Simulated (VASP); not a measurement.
# Ru: single point with r2SCAN

System: Ru, a slab with vacuum.

```
Ru
1.0
     2.70289    0.00000    0.00000
    -1.35145    2.34077    0.00000
     0.00000    0.00000   20.26440
Ru
3
Direct
  0.00000 0.00000 0.39865
  0.33333 0.66667 0.50000
  0.00000 0.00000 0.60135
```

```
Program                : VASP 6.6.1
Task                   : single point
Functional             : r2SCAN
Potentials or basis    : VASP PAW PBE potentials, release 64 (Ru_sv)
Cutoff                 : 460 eV
k mesh                 : 15 × 15 × 1
Occupations            : fermi-dirac, width 0.05 eV
Spin                   : no spin polarisation
Dipole correction      : yes
Electric field (eV/Å)  : -0.1 eV/Å
Further INCAR settings : ALGO = Normal; EDIFF = 1e-06; NBANDS = 31; EFIELD = -0.1
```

```yaml
Largest_force: 0.017 eV/Å
Band_gap_on_the_k_mesh: zero (bands 24 and 25 overlap by 2.20 eV)
```

Forces on the atoms (eV/Å):
```
Ru   0.000  0.000 -0.017
Ru   0.000  0.000  0.008
Ru   0.000  0.000  0.008
```

Levels at points of the mesh, in eV from the Fermi level:
```csv
k point,band 20,band 21,band 22,band 23,band 24,band 25,band 26,band 27,band 28,band 29
"(0.00, 0.00, 0.00)",-2.58,-2.40,-2.02,-2.02,-0.82,-0.82,-0.40,0.63,0.63,1.21
```

Wall time 11 min on 1 thread of Intel(R) Xeon(R) Platinum 8375C CPU @ 2.90GHz (Ice Lake), with other jobs on the host, peak memory 0.26 GiB.

Caveat: the PAW data sets were made with another functional, which shifts forces and pressure a little.
